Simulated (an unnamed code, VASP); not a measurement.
**Ta2Si: VASP beside the unnamed code**

```
Ta Si
1.0
    -3.06576    3.06550    2.52469
     3.06585   -3.06563    2.52496
     3.06589    3.06576   -2.52484
Ta Si
4 2
Cartesian
  2.0148 1.0756 2.5393
  -1.0510 2.1422 2.5391
  0.9481 2.1423 0.0144
  4.0140 1.0756 0.0142
  -0.0515 0.0761 1.2768
  -0.0514 0.0759 3.8016
```

Alike in both runs: functional PBEsol; k mesh 6 × 6 × 6; occupations gaussian, width 0.1 eV; no spin polarisation.

The unnamed code relaxed the structure, and its values are those at the end. VASP's run is a single point on that final structure, the one shown.

|  | VASP | unnamed code |
| --- | --- | --- |
| version | VASP 6.6.1 | unnamed code |
| potentials or method | VASP PAW PBE potentials, release 64 (Ta_pv, Si) | scalar-relativistic, plane waves, PAW |
| plane-wave cutoff (eV) | 520 | 420 |
| valence electrons in the cell | 52 | 60 |

```tsv
	VASP	unnamed code	unnamed code less VASP
gap on the k mesh at the Fermi level (eV)	none	none	-
pressure (GPa)	0.3	0.0	-0.28
```

VASP's potentials were made for PBE, not for PBEsol. A gap of «none» marks a metal or a gap that the smearing closes. VASP's potentials hold 52 valence electrons a cell and the unnamed code's 60, so a difference there can come from the potentials and not from the codes.

Spin-orbit coupling is off throughout.

How long it took:

|  | VASP | unnamed code |
| --- | --- | --- |
| wall time | not given | 6.8 min |
| run on | 1 core | 1 thread |
| processor | AMD EPYC 9R45 (Zen 5) | Intel Xeon at 2.5 GHz (Skylake/Cascade Lake) |
| launch command | `mpirun -np 1 vasp_std > vasp.out` | `dft run input.yaml --threads 1 --pin off --max-ram 2560MiB --backend cpu --events-out ev --progress --plain --runs-dir out` |

Each time is that of a single run on a shared host, so it is rough. The unnamed code's time covers its whole relaxation, of 6 steps. The unnamed code was a development build. These times show the scale of the cost.
